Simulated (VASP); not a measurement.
# BeTe in VASP: settings compared

The runs below take BeTe through single point, with r2SCAN, PBE.

Program: VASP 6.6.1. These are calculated values, not measurements. Logs are shortened: lines on timing, memory, paths and dates and some standing lists are left out, and cuts for length are marked.

### 1 The cell of the first run

It takes space group I-4m2 (No. 119, tetragonal). The conventional cell has a = 3.960 Å, b = 3.960 Å, c = 5.700 Å, α = 90.00°, β = 90.00°, γ = 90.00°. Be (site symmetry -4m2) has 4 Te at 2.44 Å within 3.2 Å. Within 3.2 Å of Te (site symmetry -4m2) lie 4 Be at 2.44 Å.

### 2 Single point, r2SCAN (epitaxial xy strain -1.0%)

File POSCAR:

```
BeTe
1.0
    0.0000000000      2.8003373911      2.8502011504
    2.8003373911      0.0000000000      2.8502011504
    2.8003373911      2.8003373911      0.0000000000
Be Te
1 1
Direct
    0.0000000000      0.0000000000      0.0000000000
    0.2500000000      0.2500000000      0.2500000000
```

File INCAR.step1:

```
SYSTEM = BeTe
PREC = Accurate
ENCUT = 520
ISMEAR = 0
SIGMA = 0.01
LREAL = .FALSE.
LASPH = .TRUE.
NELM = 100
NBANDS = 11
GGA = PE
ALGO = Normal
EDIFF = 1E-4
LWAVE = .TRUE.
LCHARG = .FALSE.
```

File INCAR.step2:

```
SYSTEM = BeTe
PREC = Accurate
ENCUT = 520
EDIFF = 1E-6
ISMEAR = 0
SIGMA = 0.01
LREAL = .FALSE.
LASPH = .TRUE.
NELM = 100
ALGO = Normal
ISIF = 2
LWAVE = .FALSE.
LCHARG = .FALSE.
METAGGA = R2SCAN
LMIXTAU = .TRUE.
NBANDS = 11
ISTART = 1
```

File KPOINTS:

```
regular mesh
0
G
  8 8 8
  0 0 0
```

Potentials or basis: VASP PAW PBE potentials, release 64 (Be, Te).

Started as:

```bash
$ cat potpaw_PBE.64/Be/POTCAR potpaw_PBE.64/Te/POTCAR > POTCAR
$ cp INCAR.step1 INCAR
$ mpirun -np 1 vasp_std > vasp.out
$ cp INCAR.step2 INCAR
$ mpirun -np 1 vasp_std > vasp.out
```

OUTCAR:

```text
SYSTEM = BeTe
   PREC = Accurate
   ENCUT = 520
   EDIFF = 1E-6
   ISMEAR = 0
   LREAL = .FALSE.
   LASPH = .TRUE.
   NELM = 100
   ISIF = 2
   METAGGA = R2SCAN
   ISTART = 1

 ion  position               nearest neighbor table
   1  0.000  0.000  0.000-   2 2.44   2 2.44   2 2.44   2 2.44
   2  0.250  0.250  0.250-   1 2.44   1 2.44   1 2.44   1 2.44

  LATTYP: Found a body centered tetragonal cell.
 ALAT       =     3.9602751177
 C/A-ratio  =     1.4393955297

  Lattice vectors:

 A1 = (  -2.8003373911,   0.0000000000,   2.8502011504)
 A2 = (   2.8003373911,   0.0000000000,   2.8502011504)
 A3 = (   0.0000000000,   2.8003373911,  -2.8502011504)

Analysis of symmetry for initial positions (statically):
=====================================================================
 Subroutine PRICEL returns:
 Original cell was already a primitive cell.

 Routine SETGRP: Setting up the symmetry group for a
 body centered tetragonal supercell.

 Subroutine GETGRP returns: Found  8 space group operations
 (whereof  8 operations were pure point group operations)
 out of a pool of 16 trial point group operations.

The static configuration has the point symmetry D_2d.

Analysis of symmetry for dynamics (positions and initial velocities):
=====================================================================
 Subroutine PRICEL returns:
 Original cell was already a primitive cell.

 Routine SETGRP: Setting up the symmetry group for a
 body centered tetragonal supercell.

 Subroutine GETGRP returns: Found  8 space group operations
 (whereof  8 operations were pure point group operations)
 out of a pool of 16 trial point group operations.

The dynamic configuration has the point symmetry D_2d.

 Subroutine INISYM returns: Found  8 space group operations
 (whereof  8 operations are pure point group operations),
 and found     1 'primitive' translations

----------------------------------------------------------------------------------------

                                     Primitive cell

  volume of cell :      44.7019

  direct lattice vectors                    reciprocal lattice vectors
     0.000000000  2.800337391  2.850201150    -0.178549914  0.178549914  0.175426215
     2.800337391  0.000000000  2.850201150     0.178549914 -0.178549914  0.175426215
     2.800337391  2.800337391  0.000000000     0.178549914  0.178549914 -0.175426215

  length of vectors
     3.995689690  3.995689690  3.960275118     0.307464633  0.307464633  0.307464633

  position of ions in fractional coordinates (direct lattice)
     0.000000000  0.000000000  0.000000000
     0.250000000  0.250000000  0.250000000

  ion indices of the primitive-cell ions
   primitive index   ion index
                 1           1
                 2           2

----------------------------------------------------------------------------------------

 KPOINTS: regular mesh

Automatic generation of k-mesh.
 Grid dimensions read from file:
 generate k-points for:    8    8    8

 Generating k-lattice:

  Cartesian coordinates                     Fractional coordinates (reciprocal lattice)
    -0.022318739  0.022318739  0.021928277     0.125000000  0.000000000  0.000000000
     0.022318739 -0.022318739  0.021928277     0.000000000  0.125000000  0.000000000
     0.022318739  0.022318739 -0.021928277     0.000000000  0.000000000  0.125000000

  Length of vectors
     0.038433079  0.038433079  0.038433079

  Shift w.r.t. Gamma in fractional coordinates (k-lattice)
     0.000000000  0.000000000  0.000000000

 Subroutine IBZKPT returns following result:
 ===========================================

 Found     59 irreducible k-points:

 Following reciprocal coordinates:
            Coordinates               Weight
  0.000000  0.000000  0.000000      1.000000
  0.125000  0.000000  0.000000      8.000000
  0.250000  0.000000  0.000000      8.000000
  0.375000  0.000000  0.000000      8.000000
  0.500000  0.000000  0.000000      4.000000
  0.125000  0.125000  0.000000      2.000000
[... 16 lines left out ...]
  0.250000  0.000000  0.125000     16.000000
  0.375000 -0.000000  0.125000     16.000000
 [... further k-points ...]
   k-points           NKPTS =     59   k-points in BZ     NKDIM =     59   number of bands    NBANDS=     11
   number of dos      NEDOS =    301   number of ions     NIONS =      2
   total plane-waves  NPLWV =  27000
   dimension x,y,z NGX =    30 NGY =   30 NGZ =   30
   dimension x,y,z NGXF=    60 NGYF=   60 NGZF=   60
   ions per type =               1   1
   NGX,Y,Z   is equivalent  to a cutoff of  12.48, 12.48, 12.59 a.u.
   NGXF,Y,Z  is equivalent  to a cutoff of  24.96, 24.96, 25.19 a.u.
 SYSTEM =  BeTe
   PREC   = accura    normal or accurate (medium, high low for compatibility)
   ISTART =      1    job   : 0-new  1-cont  2-samecut
   ICHARG =      0    charge: 1-file 2-atom 10-const
   ISPIN  =      1    spin polarized calculation?
   LNONCOLLINEAR =      F non collinear calculations
   LSORBIT =      F    spin-orbit coupling
   LASPH  =      T    aspherical Exc in radial PAW
   ENCUT  =  520.0 eV  38.22 Ry    6.18 a.u.   7.43  7.43  7.36*2*pi/ulx,y,z
   NELM   =    100;   NELMIN=  2; NELMDL=  0     # of ELM steps
   EDIFF  = 0.1E-05   stopping-criterion for ELM
   LREAL  =      F    real-space projection
   EDIFFG = 0.1E-04   stopping-criterion for IOM
   NSW    =      0    number of steps for IOM
   IBRION =     -1    ionic relax: 0-MD 1-quasi-New 2-CG
   NFREE  =      0    steps in history (QN), initial steepest desc. (CG)
   ISIF   =      2    stress and relaxation
   ISYM   =      2    0-nonsym 1-usesym 2-fastsym
   POTIM  = 0.5000    time-step for ionic-motion
   TEBEG  =    0.0;   TEEND  =   0.0 temperature during run
   PSTRESS=    0.0 pullay stress
   NELECT =       8.0000    total number of electrons
   NUPDOWN=      -1.0000    fix difference up-down
   EMIN   =  10.00;   EMAX   =-10.00  energy-range for DOS
   EFERMI =   0.00;   METHOD = LEGACY
   ISMEAR =     0;   SIGMA  =   0.01  broadening in eV -4-tet -1-fermi 0-gaus
   EFERMI_NEDOS =   21; number of points for ismear=-14 and -15
   IALGO  =     38    algorithm
   IMIX   =      4    mixing-type and parameters
     AMIX     =   0.40;   BMIX     =  1.00
     AMIX_MAG =   1.60;   BMIX_MAG =  1.00
  volume/ion in A,a.u.               =      22.35       150.83
  Fermi-wavevector in a.u.,A,eV,Ry     =   0.922563  1.743391 11.580227  0.851123
  Thomas-Fermi vector in A             =   2.048104
   LORBIT       =      0    0 simple, 1 ext, 2 COOP (PROOUT), +10 PAW based schemes
   METAGGA = R2SCAN    functional components
   LHFCALC =     F    Hartree Fock is set to
   AEXX    =    0.0000 exact exchange contribution
   IVDW    =     0    specifies the selected vdW correction
   LEPSILON=     F    determine dielectric tensor
   LRPA    =     F    only Hartree local field effects (RPA)
 non-spin polarized calculation
 Gauss-broadening in eV      SIGMA  =   0.01
  energy-cutoff  :      520.00
  volume of cell :       44.70
 maximum number of plane-waves:      1243
 NGX is ok and might be reduce to    30
   NGX = 15   NGY = 15   NGZ = 15

 number of electron       8.0000000 magnetization

 Free energy of the ion-electron system (eV)
  ---------------------------------------------------
  ext. energy  EPLUGINS =         0.00000000
  ---------------------------------------------------
  free energy    TOTEN  =       -30.68105110 eV

  energy without entropy =      -30.68105110  energy(sigma->0) =      -30.68105110

 E-fermi :   5.0888     XC(G=0):  -9.4753

 val. band max:        4.9615095662   @ k =   0.0000   0.0000   0.0000
 cond. band min:       7.2240382683   @ k =   0.5000   0.0000   0.5000
 fundamental gap:      2.2625287021
 Fermi energy:         5.0887712014

 k-point     1 :       0.0000    0.0000    0.0000
  band No.  band energies     occupation
      1      -7.8539      2.00000
      2       4.8588      2.00000
      3       4.9615      2.00000
      4       4.9615      2.00000
      5       8.9356      0.00000
      6       8.9356      0.00000
      7       8.9698      0.00000
      8       9.4295      0.00000
      9      13.9679      0.00000
     10      15.4836      0.00000
     11      15.8518      0.00000

 k-point     2 :       0.1250    0.0000    0.0000
  band No.  band energies     occupation
      1      -7.6966      2.00000
      2       3.5996      2.00000
      3       4.6458      2.00000
      4       4.7314      2.00000
      5       8.9521      0.00000
      6       9.2946      0.00000
      7       9.3169      0.00000
      8      10.6459      0.00000
      9      14.4237      0.00000
     10      14.6509      0.00000
     11      14.9040      0.00000

 k-point     3 :       0.2500    0.0000    0.0000
  band No.  band energies     occupation
      1      -7.2618      2.00000
      2       1.5141      2.00000
      3       4.1750      2.00000
      4       4.2963      2.00000
      5       8.7218      0.00000
      6       9.8422      0.00000
      7       9.8707      0.00000
      8      12.6437      0.00000
      9      14.4357      0.00000
     10      14.5586      0.00000
     11      14.7681      0.00000
[... 267 lines left out ...]
 k-point    23 :       0.2500    0.0000    0.1250
  band No.  band energies     occupation
      1      -7.2946      2.00000
      2       2.1373      2.00000
      3       3.7192      2.00000
      4       3.9489      2.00000
      5       8.6531      0.00000
      6       9.9820      0.00000
      7      10.7236      0.00000
      8      11.2851      0.00000
      9      14.0674      0.00000
     10      15.5187      0.00000
     11      15.6947      0.00000

 k-point    24 :       0.3750   -0.0000    0.1250
  band No.  band energies     occupation
      1      -6.7642      2.00000
      2       0.3936      2.00000
      3       3.3872      2.00000
      4       3.4802      2.00000
      5       8.8342      0.00000
      6      10.0928      0.00000
      7      10.8872      0.00000
      8      11.9253      0.00000
      9      15.3864      0.00000
     10      15.9532      0.00000
     11      16.5064      0.00000

 [... further k-points ...]

------------------------ aborting loop because EDIFF is reached ----------------------------------------

  FORCE on cell =-STRESS in cart. coord.  units (eV):
  Direction    XX          YY          ZZ          XY          YZ          ZX
  --------------------------------------------------------------------------------------
  -------------------------------------------------------------------------------------
  Total        0.3681190      0.3681190      0.0461053      0.0000000      0.0000000      0.0000000
  in kB       13.1938812     13.1938812      1.6524768      0.0000000      0.0000000      0.0000000
  external PRESSURE =       9.3467464 kB  Pullay stress =       0.0000000 kB

 VOLUME and BASIS-vectors are now :
 -----------------------------------------------------------------------------
  energy-cutoff  :      520.00
  volume of cell :       44.70
      direct lattice vectors                 reciprocal lattice vectors
     0.000000000  2.800337391  2.850201150    -0.178549914  0.178549914  0.175426215
     2.800337391  0.000000000  2.850201150     0.178549914 -0.178549914  0.175426215
     2.800337391  2.800337391  0.000000000     0.178549914  0.178549914 -0.175426215

 POSITION                                       TOTAL-FORCE (eV/Angst)
 -----------------------------------------------------------------------------------
      0.00000      0.00000      0.00000        -0.000000     -0.000000     -0.000000
      1.40017      1.40017      1.42510         0.000000      0.000000      0.000000
 -----------------------------------------------------------------------------------
    total drift:                                0.000000      0.000000      0.000000

  FREE ENERGIE OF THE ION-ELECTRON SYSTEM (eV)
  ---------------------------------------------------
  free  energy   TOTEN  =       -30.6810511011 eV

  energy  without entropy=      -30.6810511011  energy(sigma->0) =      -30.68105110
```

Run time: 74 s. Hardware: 1 thread of Intel Xeon Platinum 8488C (Sapphire Rapids), shared host; peak memory 0.19 GiB.

What came out:

| Item | Value |
| --- | --- |
| Free energy | -30.6811 eV |
| Pressure | 0.9 GPa |
| Band gap on the k mesh | 2.26 eV (least direct gap 3.97 eV) |

Caveat: the cell differs from its parent crystal (epitaxial xy strain -1.0%); the PAW data sets were made with another functional, which shifts forces and pressure a little; spin-orbit coupling is left out, which moves the levels of the heavy elements. A k mesh can miss the band edges.

(Part 1 of 2 ends here.)
